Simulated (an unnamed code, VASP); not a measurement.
## One calculation of ZrB2, two programs

```xyz
3
Lattice="3.1334 0.0000 0.0000 -1.5667 2.7136 0.0000 0.0000 0.0000 3.4889" Properties=species:S:1:pos:R:3 pbc="T T T"
Zr    0.0000    0.0000    0.0000
B     0.0000    1.8091    1.7445
B     1.5667    0.9045    1.7445
```

Alike in both runs: functional LDA; k mesh 21 × 21 × 18; occupations fermi-dirac, width 0.15 eV; no spin polarisation.

The unnamed code relaxed the structure, and its values are those at the end. VASP's run is a single point on that final structure, the one shown.

|  | VASP | unnamed code |
| --- | --- | --- |
| version | VASP 6.6.1 | unnamed code |
| potentials or method | VASP PAW LDA potentials, release 64 (Zr_sv, B), cutoff 520 eV | scalar-relativistic, plane waves, PAW |
| valence electrons in the cell | 18 | 18 |

VASP gave:

```
gap on the k mesh at the Fermi level (eV) : none
pressure (GPa)                            : 0.5
```

Q: Which values does the unnamed code return?

A: gap on the k mesh at the Fermi level (eV): none; pressure (GPa): 0.0.

LDA's correlation is that of Perdew and Zunger in VASP and of Perdew and Wang (1992) in the unnamed code. A gap of «none» marks a metal or a gap that the smearing closes.

Time and hardware:

|  | unnamed code | VASP |
| --- | --- | --- |
| wall time | 13 s | not given |
| run on | 4 threads | 1 core |
| processor | Arm Neoverse V1 | Intel Xeon Platinum 8559C (Emerald Rapids) |
| launch command | `dft run input.yaml --threads 4 --pin off --max-ram 10240MiB --backend cpu --events-out ev --progress --plain --runs-dir out` | `mpirun -np 1 vasp_std > vasp.out` |

Each time is that of a single run on a shared host, so it is rough. The unnamed code's time covers its whole relaxation, of 4 steps. The unnamed code was a development build.
